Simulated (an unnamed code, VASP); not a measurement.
## MgO in VASP and in the unnamed code

The input POSCAR:

```
MgO
1.0
    0.0000000000      2.4174249880      2.1021086852
    2.1021086852      0.0000000000      2.1021086852
    2.1021086852      2.4174249880      0.0000000000
Mg O
1 1
Direct
    0.0000000000      0.0000000000      0.0000000000
    0.5000000000      0.5000000000      0.5000000000
```

The input INCAR.step1:

```
  ALGO = Normal
  EDIFF = 1E-5
  ENCUT = 920
  GGA = PE
  GGA_COMPAT = False
  ISMEAR = 0
  LASPH = True
  LCHARG = False
  LREAL = False
  LWAVE = True
  NBANDS = 15
  NELM = 120
  PREC = Accurate
  SIGMA = 0.05
```

Contents of INCAR.step2:

```
  ALGO = Normal
  EDIFF = 1E-6
  ENCUT = 920
  GGA_COMPAT = False
  ISIF = 2
  ISMEAR = 0
  ISTART = 1
  LASPH = True
  LCHARG = True
  LELF = True
  LMIXTAU = True
  LREAL = False
  LVHAR = True
  LWAVE = False
  METAGGA = R2SCAN
  NBANDS = 15
  NELM = 120
  PREC = Accurate
  SIGMA = 0.05
```

KPOINTS

```
k-points
0
Gamma
  10 10 10
```

Input for the unnamed code:

```yaml
crystal:
  lattice:
    - [0.0, 2.417424988, 2.1021086852]
    - [2.1021086852, 0.0, 2.1021086852]
    - [2.1021086852, 2.417424988, 0.0]
  atoms:
    - { symbol: Mg, position: [0.0, 0.0, 0.0] }
    - { symbol: O, position: [0.5, 0.5, 0.5] }
basis:
  ecutwfc: 500
kpoints:
  mp_grid: { grid: [10, 10, 10] }
hamiltonian:
  xc: r2scan
scf:
  occupations: { method: gaussian, width: 0.05 }
output:
  forces: true
  stress: true
  eigenvalues: true
```

Change from the starting cell: strain +0.1500 x Voigt [0, 1, 0, 0, 0, 0], atoms carried along.

Alike in both runs: task single point; functional r2SCAN; k mesh 10 × 10 × 10; occupations gaussian, width 0.05 eV; no spin polarisation.

```csv
,VASP,unnamed code
version,VASP 6.6.1,unnamed code
potentials or method,"VASP PAW PBE potentials, release 64 (Mg_sv, O)","scalar-relativistic, plane waves, PAW"
plane-wave cutoff (eV),920,500
valence electrons in the cell,16,16
```

|  | VASP | unnamed code | unnamed code less VASP |
| --- | --- | --- | --- |
| gap on the k mesh at the Fermi level (eV) | 4.22 | 4.21 | -0.018 |
| least direct gap on the mesh (eV) | 4.22 | 4.21 | -0.018 |
| pressure (GPa) | -13.1 | -13.4 | -0.33 |
| traceless stress, the component that is largest in VASP (GPa) | -6.13 | -5.79 | +0.338 |

VASP's potentials were made for PBE, not for r2SCAN.

How long it took:

|  | VASP | unnamed code |
| --- | --- | --- |
| wall time | not given | 3.8 s |
| run on | 1 core | 1 thread |
| processor | Intel Xeon Platinum 8488C (Sapphire Rapids) | Arm Neoverse V1 |
| launch command | `mpirun -np 1 vasp_std > vasp.out` | `dft run input.yaml --threads 1 --pin off --max-ram 2560MiB --backend cpu --events-out ev --progress --plain --runs-dir out` |

Each run was timed once on a host shared with other jobs, which can slow it. A run may also have computed things that aren't shown. The unnamed code was a development build.
